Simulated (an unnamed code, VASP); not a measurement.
**Two plane-wave programs on WS2**

```xyz
6
Lattice="3.0985 0.0000 0.0000 -1.5493 2.6834 0.0000 0.0000 0.0000 12.0430" Properties=species:S:1:pos:R:3 pbc="T T T"
W     0.0000    1.7889    3.0108
W     1.5493    0.8945    9.0323
S     0.0000    1.7889    7.6491
S     1.5493    0.8945    1.6276
S     0.0000    1.7889   10.4154
S     1.5493    0.8945    4.3939
```

Alike in both runs: task single point; functional LDA; k mesh 12 × 12 × 4; occupations gaussian, width 0.05 eV; no spin polarisation.

|  | VASP | unnamed code |
| --- | --- | --- |
| version | VASP 6.6.1 | unnamed code |
| potentials or method | VASP PAW LDA potentials, release 64 (W_sv, S), cutoff 520 eV | scalar-relativistic, plane waves, PAW |
| valence electrons in the cell | 52 | 52 |

|  | VASP | unnamed code | unnamed code less VASP |
| --- | --- | --- | --- |
| gap on the k mesh at the Fermi level (eV) | none | none | - |
| rms of the force components (eV/Å) | 2.413 | 2.391 | -0.0222 |

LDA's correlation is that of Perdew and Zunger in VASP and of Perdew and Wang (1992) in the unnamed code. Atom by atom the forces differ by 0.022 eV/Å (rms over components). A gap of «none» marks a metal or a gap that the smearing closes.

Neither program's run includes spin-orbit coupling.

Cost of the runs:

|  | VASP | unnamed code |
| --- | --- | --- |
| wall time | not given | 7.9 s |
| run on | 1 core | 2 threads |
| processor | Intel Xeon Platinum 8488C (Sapphire Rapids) | Arm Neoverse V1 |
| launch command | `mpirun -np 1 vasp_std > vasp.out` | `dft run input.yaml --threads 2 --pin off --max-ram 4096MiB --backend cpu --events-out ev --progress --plain --runs-dir out` |

Each run was timed once on a host shared with other jobs, which can slow it. A time includes anything else that the run computed. The unnamed code was a development build. These times show the scale of the cost.
